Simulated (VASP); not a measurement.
# AlBAs2: single point with r2SCAN

The system is AlBAs2.

```
CELL_PARAMETERS angstrom
1.88340 1.08738 6.31241
-1.88340 1.08738 6.31241
0.00000 -2.17476 6.31241
ATOMIC_POSITIONS crystal
B 0.99786 0.99786 0.99786
Al 0.49929 0.49929 0.49929
As 0.36669 0.36669 0.36669
As 0.88615 0.88615 0.88615
```

```json
{"Program": "VASP 6.6.1", "Task": "single point", "Functional": "r2SCAN", "Potentials or basis": "VASP PAW PBE potentials, release 64 (B, Al, As)", "Cutoff": "550 eV", "k mesh": "6 × 6 × 6", "Occupations": "gaussian, width 0.01 eV", "Spin": "no spin polarisation"}
```

* Pressure: -5.0 GPa
* Largest force: 0.221 eV/Å
* Band gap on the k mesh: 0.55 eV

Forces in eV/Å, atoms in the order of the input:
```
B    0.000  0.000 -0.155
Al   0.000  0.000  0.221
As   0.000  0.000  0.047
As   0.000  0.000 -0.113
```

Stress tensor (GPa, compression positive):
```
-4.67  0.00  0.00
 0.00 -4.67  0.00
 0.00  0.00 -5.65
```

Levels at points of the mesh, in eV from the valence-band top:
```
           k point  band 4  band 5  band 6  band 7  band 8  band 9  band 10  band 11  band 12  band 13
(0.00, 0.00, 0.00)   -1.85   -1.85   -0.70    0.00    0.00    0.55     2.60     3.14     3.14     3.89
(0.50, 0.00, 0.00)   -5.83   -4.32   -3.73   -3.25   -1.77    1.63     2.88     4.30     5.16     5.72
(0.50, 0.50, 0.00)   -6.57   -3.54   -3.47   -1.79   -1.27    0.99     1.15     2.44     4.28     4.31
(0.50, 0.50, 0.50)   -4.11   -1.75   -1.75   -0.31   -0.31    0.87     3.42     3.62     3.62     5.52
```

It took 4.9 min on 1 thread of Intel Xeon 8481C, with other jobs on the host, peak memory 0.45 GiB.

Caveat: the cell stands under tension; semilocal functionals underestimate gaps, and a narrow one can read as zero; the PAW data sets were made with another functional, which shifts forces and pressure a little. A k mesh can miss the band edges.
